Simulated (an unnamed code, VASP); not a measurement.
# HOs in VASP and in the unnamed code

The input INCAR:

```
ALGO = Normal ; EDIFF = 1E-6
EDIFFG = -0.01 ; ENCUT = 600
GGA = PE ; IBRION = 2
ISIF = 3 ; ISMEAR = 0
LASPH = True ; LCHARG = False
LREAL = False ; LWAVE = False
NELM = 100 ; NSW = 100
PREC = Accurate ; SIGMA = 0.1
```

Contents of KPOINTS:

```
k-points
0
Gamma
  24 24 20
```

POSCAR

```
HOs
1.0
    2.6944084042      0.0000000000      0.0000000000
   -1.3472042021      2.3334261262      0.0000000000
    0.0000000000      0.0000000000      2.8533180786
H Os
1 1
Direct
    0.0000000000      0.0000000000      0.0000000000
    0.6666666667      0.3333333333      0.5000000000
```

Input for the unnamed code:

```yaml
crystal:
  lattice:
    - [2.6944084042, 0.0, 0.0]
    - [-1.3472042021, 2.3334261262, 0.0]
    - [0.0, 0.0, 2.8533180786]
  atoms:
    - { symbol: H, position: [0.0, 0.0, 0.0] }
    - { symbol: Os, position: [0.6666666667, 0.3333333333, 0.5] }
basis:
  ecutwfc: 420
kpoints:
  mp_grid: { grid: [24, 24, 20] }
hamiltonian:
  xc: pbe
scf:
  occupations: { method: gaussian, width: 0.1 }
output:
  forces: true
  stress: true
  eigenvalues: true
relax:
  adjacent_minimum: "off"
  f_tol: 0.01
  max_steps: 80
  cell: { stress_tol: 0.05 }
```

Alike in both runs: task relaxation of cell and atoms; functional PBE; k mesh 24 × 24 × 20; occupations gaussian, width 0.1 eV; no spin polarisation.

```csv
,VASP,unnamed code
version,VASP 6.6.1,unnamed code
potentials or method,"VASP PAW PBE potentials, release 64 (H, Os)","scalar-relativistic, plane waves, PAW"
plane-wave cutoff (eV),600,420
valence electrons in the cell,9,17
```

The unnamed code gave:

- gap on the k mesh at the Fermi level, each at its own relaxed structure (eV): none
- relaxed volume (Å³/atom): 8.89
- relaxed length of the cell vector where the two differ most in proportion (Å): 2.721

Estimate VASP's values.

gap on the k mesh at the Fermi level, each at its own relaxed structure (eV): none; relaxed volume (Å³/atom): 8.90; relaxed length of the cell vector where the two differ most in proportion (Å): 2.723.

A gap of «none» marks a metal or a gap that the smearing closes. VASP's potentials hold 9 valence electrons a cell and the unnamed code's 17, so a difference there can come from the potentials and not from the codes.

Spin-orbit coupling is off throughout.

Cost of the runs:

- unnamed code: 78 s of wall time on 1 thread of an Arm Neoverse V2, started by `dft run input.yaml --threads 1 --pin off --max-ram 2560MiB --backend cpu --events-out ev --progress --plain --runs-dir out`.

Each time is that of a single run on a host shared with other jobs, which can slow it. The unnamed code's time covers its whole relaxation, of 6 steps. The unnamed code was a development build.
